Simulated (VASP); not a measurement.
Here is a VASP 6.6.1 calculation.

Contents of POSCAR:

```
SiGe3
1.0
    1.9838896615      1.1453992301      6.4671925880
   -1.9838896615      1.1453992301      6.4671925880
    0.0000000000     -2.2907984602      6.4671925880
Si Ge
1 3
Direct
    1.0000856423      0.0000856423      0.0000856423
    0.5000462097      0.5000462097      0.5000462097
    0.3734068851      0.3734068851      0.3734068851
    0.8764612631      0.8764612631      0.8764612631
```

Contents of INCAR.step1:

```
PREC = Accurate
ENCUT = 500
EDIFF = 1E-8
ISMEAR = 0
SIGMA = 0.01
LREAL = False
LASPH = True
NELM = 100
ALGO = Normal
LWAVE = True
LCHARG = False
GGA = PE
```

INCAR.step2

```
PREC = Accurate
ENCUT = 500
EDIFF = 1E-8
ISMEAR = 0
SIGMA = 0.01
LREAL = False
LASPH = True
NELM = 1
ALGO = Exact
LWAVE = True
LCHARG = False
GGA = PE
NBANDS = 253
LOPTICS = True
ISTART = 1
```

Contents of INCAR.step3:

```
PREC = Accurate
ENCUT = 500
EDIFF = 1E-8
ISMEAR = 0
SIGMA = 0.01
LREAL = False
LASPH = True
ALGO = EVGW0
LWAVE = False
LCHARG = False
GGA = PE
NELMGW = 1
NBANDS = 253
ENCUTGW = 60.0
NOMEGA = 48
PRECFOCK = Fast
ISTART = 1
NBANDSGW = 31
```

File KPOINTS:

```
regular mesh
0
Gamma
  2 2 2
```

Potentials or basis: VASP PAW PBE potentials, release 64 (Si_GW, Ge_d_GW).

Launch:

```sh
$ cat potpaw_PBE.64/Si_GW/POTCAR potpaw_PBE.64/Ge_d_GW/POTCAR > POTCAR
$ cp INCAR.step1 INCAR
$ mpirun -np 1 vasp_std > vasp.out
$ cp INCAR.step2 INCAR
$ mpirun -np 1 vasp_std > vasp.out
$ cp INCAR.step3 INCAR
$ mpirun -np 1 vasp_std > vasp.out
```

Q: Estimate the quasiparticle gap.

A: 0.73 eV.

Q: What does it give for the least direct quasiparticle gap?

A: 0.91 eV.

Q: Predict the band gap on the k mesh, mean-field level.

A: 0.34 eV, direct.

Caveat: the k points lie up to 0.93 Å⁻¹ apart; bands, screening cutoff and mesh are small and nothing is extrapolated, so the quasiparticle values aren't converged. A k mesh can miss the band edges.

The VASP run behind this (4 atoms in its input) took 4.3 min (wall time) on one MPI rank of Intel Xeon Platinum 8559C (Emerald Rapids). The host was shared with other jobs, which can slow a run.
